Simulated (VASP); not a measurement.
# Zr (P6_3/mmc) in VASP: single point with LDA

Aim: the single point of Zr with LDA.

Program: VASP 6.6.1. These are calculated values, not measurements. Logs are shortened: lines on timing, memory, paths and dates and some standing lists are left out, and cuts for length are marked.

## Step 1: The cell of the first run

The structure is hexagonal, space group P6_3/mmc (No. 194). The conventional cell has a = 5.176 Å, b = 5.176 Å, c = 8.562 Å, α = 90.00°, β = 90.00°, γ = 120.00°. Within 4.2 Å of Zr (site symmetry 3m) lie 4 Zr at 3.18 to 3.20 Å.

## Step 2: Single point, LDA

Contents of INCAR:

```
SYSTEM = Zr
  PREC = Accurate
  ENCUT = 520
  EDIFF = 1E-6
  ISMEAR = 0
  SIGMA = 0.1
  LREAL = .FALSE.
  LASPH = .TRUE.
  NELM = 100
  ALGO = Normal
  ISIF = 2
  LWAVE = .FALSE.
  LCHARG = .FALSE.
  GGA = CA
  NBANDS = 32
```

Contents of KPOINTS:

```
regular mesh
0
G
  6 6 2
  0 0 0
```

Contents of POSCAR:

```
Zr
1.0
    5.1760943892      0.0000000000      0.0000000000
   -2.5880471946      4.4826292334      0.0000000000
    0.0000000000      0.0000000000      8.5621484538
Zr
4
Direct
    0.3333333333      0.6666666667      0.0630332895
    0.6666666667      0.3333333333      0.5630332895
    0.3333333333      0.6666666667      0.4369667105
    0.6666666667      0.3333333333      0.9369667105
```

Potentials or basis: VASP PAW LDA potentials, release 64 (Zr_sv).

Launch:

```console
cat potpaw_LDA.64/Zr_sv/POTCAR > POTCAR
mpirun -np 1 vasp_std > vasp.out
```

OUTCAR:

```text
SYSTEM = Zr
   PREC = Accurate
   ENCUT = 520
   EDIFF = 1E-6
   ISMEAR = 0
   LREAL = .FALSE.
   LASPH = .TRUE.
   NELM = 100
   ISIF = 2
   GGA = CA

 ion  position               nearest neighbor table
   1  0.333  0.667  0.063-   4 3.18   4 3.18   4 3.18   3 3.20
   2  0.667  0.333  0.563-   3 3.18   3 3.18   3 3.18   4 3.20
   3  0.333  0.667  0.437-   2 3.18   2 3.18   2 3.18   1 3.20
   4  0.667  0.333  0.937-   1 3.18   1 3.18   1 3.18   2 3.20

  LATTYP: Found a hexagonal cell.
 ALAT       =     5.1760943892
 C/A-ratio  =     1.6541716225

  Lattice vectors:

 A1 = (   5.1760943892,   0.0000000000,   0.0000000000)
 A2 = (  -2.5880471946,   4.4826292334,   0.0000000000)
 A3 = (   0.0000000000,   0.0000000000,   8.5621484538)

Analysis of symmetry for initial positions (statically):
=====================================================================
 Subroutine PRICEL returns:
 Original cell was already a primitive cell.

 Routine SETGRP: Setting up the symmetry group for a
 hexagonal supercell.

 Subroutine GETGRP returns: Found 24 space group operations
 (whereof 12 operations were pure point group operations)
 out of a pool of 24 trial point group operations.

The static configuration has the point symmetry D_3d.
 The point group associated with its full space group is D_6h.

Analysis of symmetry for dynamics (positions and initial velocities):
=====================================================================
 Subroutine PRICEL returns:
 Original cell was already a primitive cell.

 Routine SETGRP: Setting up the symmetry group for a
 hexagonal supercell.

 Subroutine GETGRP returns: Found 24 space group operations
 (whereof 12 operations were pure point group operations)
 out of a pool of 24 trial point group operations.

The dynamic configuration has the point symmetry D_3d.
 The point group associated with its full space group is D_6h.

 Subroutine INISYM returns: Found 24 space group operations
 (whereof 12 operations are pure point group operations),
 and found     1 'primitive' translations

----------------------------------------------------------------------------------------

                                     Primitive cell

  volume of cell :     198.6634

  direct lattice vectors                    reciprocal lattice vectors
     5.176094389  0.000000000  0.000000000     0.193195859  0.111541681  0.000000000
    -2.588047195  4.482629233  0.000000000     0.000000000  0.223083362  0.000000000
     0.000000000  0.000000000  8.562148454     0.000000000  0.000000000  0.116793116

  length of vectors
     5.176094389  5.176094389  8.562148454     0.223083362  0.223083362  0.116793116

  position of ions in fractional coordinates (direct lattice)
     0.333333333  0.666666667  0.063033289
     0.666666667  0.333333333  0.563033289
     0.333333333  0.666666667  0.436966711
     0.666666667  0.333333333  0.936966711

  ion indices of the primitive-cell ions
   primitive index   ion index
                 1           1
                 2           2
                 3           3
                 4           4

----------------------------------------------------------------------------------------

 KPOINTS: regular mesh

Automatic generation of k-mesh.
 Grid dimensions read from file:
 generate k-points for:    6    6    2

 Generating k-lattice:

  Cartesian coordinates                     Fractional coordinates (reciprocal lattice)
     0.032199310  0.018590280  0.000000000     0.166666667  0.000000000  0.000000000
     0.000000000  0.037180560  0.000000000     0.000000000  0.166666667  0.000000000
     0.000000000  0.000000000  0.058396558     0.000000000  0.000000000  0.500000000

  Length of vectors
     0.037180560  0.037180560  0.058396558

  Shift w.r.t. Gamma in fractional coordinates (k-lattice)
     0.000000000  0.000000000  0.000000000

 Subroutine IBZKPT returns following result:
 ===========================================

 Found     14 irreducible k-points:

 Following reciprocal coordinates:
            Coordinates               Weight
  0.000000  0.000000  0.000000      1.000000
  0.166667 -0.000000  0.000000      6.000000
  0.333333  0.000000  0.000000      6.000000
  0.500000 -0.000000  0.000000      3.000000
  0.166667  0.166667  0.000000      6.000000
  0.333333  0.166667  0.000000     12.000000
  0.333333  0.333333  0.000000      2.000000
  0.000000  0.000000  0.500000      1.000000
  0.166667 -0.000000  0.500000      6.000000
  0.333333  0.000000  0.500000      6.000000
  0.500000 -0.000000  0.500000      3.000000
  0.166667  0.166667  0.500000      6.000000
  0.333333  0.166667  0.500000     12.000000
  0.333333  0.333333  0.500000      2.000000
   k-points           NKPTS =     14   k-points in BZ     NKDIM =     14   number of bands    NBANDS=     32
   number of dos      NEDOS =    301   number of ions     NIONS =      4
   total plane-waves  NPLWV = 102400
   dimension x,y,z NGX =    40 NGY =   40 NGZ =   64
   dimension x,y,z NGXF=    80 NGYF=   80 NGZF=  128
   ions per type =               4
   NGX,Y,Z   is equivalent  to a cutoff of  12.85, 12.85, 12.43 a.u.
   NGXF,Y,Z  is equivalent  to a cutoff of  25.69, 25.69, 24.85 a.u.
 SYSTEM =  Zr
   PREC   = accura    normal or accurate (medium, high low for compatibility)
   ISTART =      0    job   : 0-new  1-cont  2-samecut
   ICHARG =      2    charge: 1-file 2-atom 10-const
   ISPIN  =      1    spin polarized calculation?
   LNONCOLLINEAR =      F non collinear calculations
   LSORBIT =      F    spin-orbit coupling
   LASPH  =      T    aspherical Exc in radial PAW
   ENCUT  =  520.0 eV  38.22 Ry    6.18 a.u.   9.62  9.62 15.92*2*pi/ulx,y,z
   NELM   =    100;   NELMIN=  2; NELMDL= -5     # of ELM steps
   EDIFF  = 0.1E-05   stopping-criterion for ELM
   LREAL  =      F    real-space projection
   EDIFFG = 0.1E-04   stopping-criterion for IOM
   NSW    =      0    number of steps for IOM
   IBRION =     -1    ionic relax: 0-MD 1-quasi-New 2-CG
   NFREE  =      0    steps in history (QN), initial steepest desc. (CG)
   ISIF   =      2    stress and relaxation
   ISYM   =      2    0-nonsym 1-usesym 2-fastsym
   POTIM  = 0.5000    time-step for ionic-motion
   TEBEG  =    0.0;   TEEND  =   0.0 temperature during run
   PSTRESS=    0.0 pullay stress
   NELECT =      48.0000    total number of electrons
   NUPDOWN=      -1.0000    fix difference up-down
   EMIN   =  10.00;   EMAX   =-10.00  energy-range for DOS
   EFERMI =   0.00;   METHOD = LEGACY
   ISMEAR =     0;   SIGMA  =   0.10  broadening in eV -4-tet -1-fermi 0-gaus
   EFERMI_NEDOS =   21; number of points for ismear=-14 and -15
   IALGO  =     38    algorithm
   IMIX   =      4    mixing-type and parameters
     AMIX     =   0.40;   BMIX     =  1.00
     AMIX_MAG =   1.60;   BMIX_MAG =  1.00
  volume/ion in A,a.u.               =      49.67       335.16
  Fermi-wavevector in a.u.,A,eV,Ry     =   1.019646  1.926851 14.145671  1.039678
  Thomas-Fermi vector in A             =   2.153171
   LORBIT       =      0    0 simple, 1 ext, 2 COOP (PROOUT), +10 PAW based schemes
   GGA     = CA    functional components
   LHFCALC =     F    Hartree Fock is set to
   AEXX    =    0.0000 exact exchange contribution
   IVDW    =     0    specifies the selected vdW correction
   LEPSILON=     F    determine dielectric tensor
   LRPA    =     F    only Hartree local field effects (RPA)
 non-spin polarized calculation
 Gauss-broadening in eV      SIGMA  =   0.10
  energy-cutoff  :      520.00
  volume of cell :      198.66
 maximum number of plane-waves:      5408
 NGX is ok and might be reduce to    40
   NGX = 19   NGY = 19   NGZ = 31

 number of electron      47.9999999 magnetization

 Free energy of the ion-electron system (eV)
  ---------------------------------------------------
  ext. energy  EPLUGINS =         0.00000000
  ---------------------------------------------------
  free energy    TOTEN  =       -24.31773158 eV

  energy without entropy =      -24.20992207  energy(sigma->0) =      -24.26382682

 E-fermi :   2.0343     XC(G=0):  -7.9125

 val. band max:        2.0259172068   @ k =   0.0000   0.0000   0.5000
 cond. band min:       2.0465168116   @ k =   0.1667  -0.0000   0.0000
 fundamental gap:      0.0205996047
 Fermi energy:         2.0343113464

 k-point     1 :       0.0000    0.0000    0.0000
  band No.  band energies     occupation
      1     -47.0106      2.00000
      2     -46.9875      2.00000
      3     -46.9347      2.00000
      4     -46.9115      2.00000
      5     -25.2483      2.00000
      6     -25.2483      2.00000
[... 24 lines left out ...]
     31       3.3231      0.00000
     32       3.4630      0.00000

 k-point     2 :       0.1667   -0.0000    0.0000
  band No.  band energies     occupation
      1     -47.0061      2.00000
      2     -46.9830      2.00000
      3     -46.9392      2.00000
      4     -46.9160      2.00000
      5     -25.2722      2.00000
      6     -25.2558      2.00000
[... 24 lines left out ...]
     31       3.2593      0.00000
     32       3.5334      0.00000

 k-point     3 :       0.3333    0.0000    0.0000
  band No.  band energies     occupation
      1     -46.9946      2.00000
      2     -46.9715      2.00000
      3     -46.9508      2.00000
      4     -46.9276      2.00000
      5     -25.2895      2.00000
      6     -25.2697      2.00000
[... 24 lines left out ...]
     31       3.2691      0.00000
     32       3.6534      0.00000

 k-point     4 :       0.5000   -0.0000    0.0000
  band No.  band energies     occupation
      1     -46.9854      2.00000
      2     -46.9622      2.00000
      3     -46.9601      2.00000
      4     -46.9369      2.00000
      5     -25.2932      2.00000
      6     -25.2763      2.00000
[... 24 lines left out ...]
     31       3.5195      0.00000
     32       3.6388      0.00000

 k-point     5 :       0.1667    0.1667    0.0000
  band No.  band energies     occupation
      1     -46.9980      2.00000
      2     -46.9749      2.00000
      3     -46.9474      2.00000
      4     -46.9242      2.00000
      5     -25.2846      2.00000
      6     -25.2700      2.00000
[... 24 lines left out ...]
     31       3.5058      0.00000
     32       3.6534      0.00000

 k-point     6 :       0.3333    0.1667    0.0000
  band No.  band energies     occupation
      1     -46.9854      2.00000
      2     -46.9622      2.00000
      3     -46.9601      2.00000
      4     -46.9369      2.00000
      5     -25.2896      2.00000
      6     -25.2810      2.00000
[... 24 lines left out ...]
     31       3.4205      0.00000
     32       3.6995      0.00000

 k-point     7 :       0.3333    0.3333    0.0000
  band No.  band energies     occupation
      1     -46.9727      2.00000
      2     -46.9727      2.00000
      3     -46.9495      2.00000
      4     -46.9495      2.00000
      5     -25.2912      2.00000
      6     -25.2762      2.00000
[... 24 lines left out ...]
     31       3.2678      0.00000
     32       3.5261      0.00000

 k-point     8 :       0.0000    0.0000    0.5000
  band No.  band energies     occupation
      1     -47.0008      2.00000
      2     -47.0008      2.00000
      3     -46.9214      2.00000
      4     -46.9214      2.00000
      5     -25.2360      2.00000
      6     -25.2360      2.00000
[... 24 lines left out ...]
     31       3.6621      0.00000
     32       3.6621      0.00000

 k-point     9 :       0.1667   -0.0000    0.5000
  band No.  band energies     occupation
      1     -46.9965      2.00000
      2     -46.9965      2.00000
      3     -46.9256      2.00000
      4     -46.9256      2.00000
      5     -25.2557      2.00000
      6     -25.2557      2.00000
[... 24 lines left out ...]
     31       3.5596      0.00000
     32       3.5624      0.00000

 k-point    10 :       0.3333    0.0000    0.5000
  band No.  band energies     occupation
      1     -46.9859      2.00000
      2     -46.9859      2.00000
      3     -46.9363      2.00000
      4     -46.9363      2.00000
      5     -25.2700      2.00000
      6     -25.2700      2.00000
[... 24 lines left out ...]
     31       3.6127      0.00000
     32       3.6133      0.00000

 k-point    11 :       0.5000   -0.0000    0.5000
  band No.  band energies     occupation
      1     -46.9783      2.00000
      2     -46.9783      2.00000
      3     -46.9440      2.00000
      4     -46.9440      2.00000
      5     -25.2741      2.00000
      6     -25.2741      2.00000
[... 24 lines left out ...]
     31       3.8343      0.00000
     32       3.8343      0.00000

 k-point    12 :       0.1667    0.1667    0.5000
  band No.  band energies     occupation
      1     -46.9889      2.00000
      2     -46.9889      2.00000
      3     -46.9333      2.00000
      4     -46.9333      2.00000
      5     -25.2663      2.00000
      6     -25.2663      2.00000
[... 24 lines left out ...]
     31       3.3785      0.00000
     32       3.3785      0.00000

 k-point    13 :       0.3333    0.1667    0.5000
  band No.  band energies     occupation
      1     -46.9783      2.00000
      2     -46.9783      2.00000
      3     -46.9440      2.00000
      4     -46.9440      2.00000
      5     -25.2738      2.00000
      6     -25.2738      2.00000
[... 24 lines left out ...]
     31       3.4883      0.00000
     32       3.4883      0.00000

 k-point    14 :       0.3333    0.3333    0.5000
  band No.  band energies     occupation
      1     -46.9727      2.00000
      2     -46.9727      2.00000
      3     -46.9495      2.00000
      4     -46.9495      2.00000
      5     -25.2786      2.00000
      6     -25.2786      2.00000
[... 24 lines left out ...]
     31       3.4092      0.00000
     32       3.4092      0.00000

------------------------ aborting loop because EDIFF is reached ----------------------------------------

  FORCE on cell =-STRESS in cart. coord.  units (eV):
  Direction    XX          YY          ZZ          XY          YZ          ZX
  --------------------------------------------------------------------------------------
  -------------------------------------------------------------------------------------
  Total      -10.0009300    -10.0009300    -10.4317247      0.0000000      0.0000000     -0.0000000
  in kB      -80.6553558    -80.6553558    -84.1296226      0.0000000      0.0000000     -0.0000000
  external PRESSURE =     -81.8134447 kB  Pullay stress =       0.0000000 kB

 VOLUME and BASIS-vectors are now :
 -----------------------------------------------------------------------------
  energy-cutoff  :      520.00
  volume of cell :      198.66
      direct lattice vectors                 reciprocal lattice vectors
     5.176094389  0.000000000  0.000000000     0.193195859  0.111541681  0.000000000
    -2.588047195  4.482629233  0.000000000     0.000000000  0.223083362  0.000000000
     0.000000000  0.000000000  8.562148454     0.000000000  0.000000000  0.116793116

 POSITION                                       TOTAL-FORCE (eV/Angst)
 -----------------------------------------------------------------------------------
     -0.00000      2.98842      0.53970         0.000000      0.000000     -0.088652
      2.58805      1.49421      4.82077        -0.000000     -0.000000     -0.088652
     -0.00000      2.98842      3.74137         0.000000      0.000000      0.088652
      2.58805      1.49421      8.02245         0.000000     -0.000000      0.088652
 -----------------------------------------------------------------------------------
    total drift:                               -0.000000     -0.000000     -0.000000

  FREE ENERGIE OF THE ION-ELECTRON SYSTEM (eV)
  ---------------------------------------------------
  free  energy   TOTEN  =       -24.3177315769 eV

  energy  without entropy=      -24.2099220651  energy(sigma->0) =      -24.26382682
```

Wall time 3.8 min (1 thread of Intel Xeon 8259CL, shared host); peak memory 0.26 GiB.

Results:

| Quantity | Value |
| --- | --- |
| Free energy | -24.3177 eV |
| Pressure | -8.2 GPa |
| Largest force | 0.089 eV/Å |
| Band gap on the k mesh | zero (bands 24 and 25 overlap by 0.29 eV) |

Forces on the atoms (eV/Å):
```
Zr   0.000  0.000 -0.089
Zr   0.000  0.000 -0.089
Zr   0.000  0.000  0.089
Zr   0.000  0.000  0.089
```

Caveat: the k points lie up to 0.37 Å⁻¹ apart.
